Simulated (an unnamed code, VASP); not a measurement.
**Si in VASP and in the unnamed code**

File INCAR:

```
PREC = Accurate
ENCUT = 500
EDIFF = 1E-6
ISMEAR = 0
SIGMA = 0.1
LREAL = F
LASPH = T
NELM = 120
ALGO = Normal
ISIF = 2
LWAVE = F
LCHARG = F
GGA = CA
NBANDS = 11
GGA_COMPAT = F
```

Contents of KPOINTS:

```
regular mesh
0
Gamma
  6 6 6
```

File POSCAR:

```
Si
1.0
    0.0000000000      2.7218511900      2.7218511900
    2.7218511900      0.0000000000      2.7218511900
    2.7218511900      2.7218511900      0.0000000000
Si
2
Direct
    0.0000000000      0.0000000000      0.0000000000
    0.2500000000      0.2500000000      0.2500000000
```

Input for the unnamed code:

```yaml
crystal:
  lattice:
    - [0.0, 2.72185119, 2.72185119]
    - [2.72185119, 0.0, 2.72185119]
    - [2.72185119, 2.72185119, 0.0]
  atoms:
    - { symbol: Si, position: [0.0, 0.0, 0.0] }
    - { symbol: Si, position: [0.25, 0.25, 0.25] }
basis:
  ecutwfc: 420
kpoints:
  mp_grid: { grid: [6, 6, 6] }
hamiltonian:
  xc: lda
  pseudopotentials: { kind: paw }
scf:
  occupations: { method: gaussian, width: 0.1 }
output:
  forces: true
  stress: true
  eigenvalues: true
```

Alike in both runs: task single point; functional LDA; k mesh 6 × 6 × 6; occupations gaussian, width 0.1 eV; no spin polarisation.

|  | VASP | unnamed code |
| --- | --- | --- |
| version | VASP 6.6.1 | unnamed code |
| potentials or method | VASP PAW LDA potentials, release 64 (Si) | scalar-relativistic, plane waves, PAW |
| plane-wave cutoff (eV) | 500 | 420 |
| valence electrons in the cell | 8 | 8 |

|  | VASP | unnamed code | unnamed code less VASP |
| --- | --- | --- | --- |
| gap on the k mesh at the Fermi level (eV) | 0.61 | 0.61 | +0.002 |
| least direct gap on the mesh (eV) | 2.52 | 2.52 | +0.002 |
| pressure (GPa) | -2.0 | -2.1 | -0.04 |

LDA's correlation is that of Perdew and Zunger in VASP and of Perdew and Wang (1992) in the unnamed code.

Cost of the runs:

|  | VASP | unnamed code |
| --- | --- | --- |
| wall time | not given | 0.67 s |
| run on | 1 core | 4 threads |
| processor | Intel Xeon 8259CL | Intel Xeon 6975P-C (Granite Rapids) |
| launch command | `mpirun -np 1 vasp_std > vasp.out` | `dft run input.yaml --threads 4 --pin off --max-ram 8192MiB --backend cpu --events-out ev --progress --plain --runs-dir out` |

Each run was timed once on a host shared with other jobs, which can slow it. A run may also have computed things that aren't shown. The unnamed code was a development build. These times show the scale of the cost.
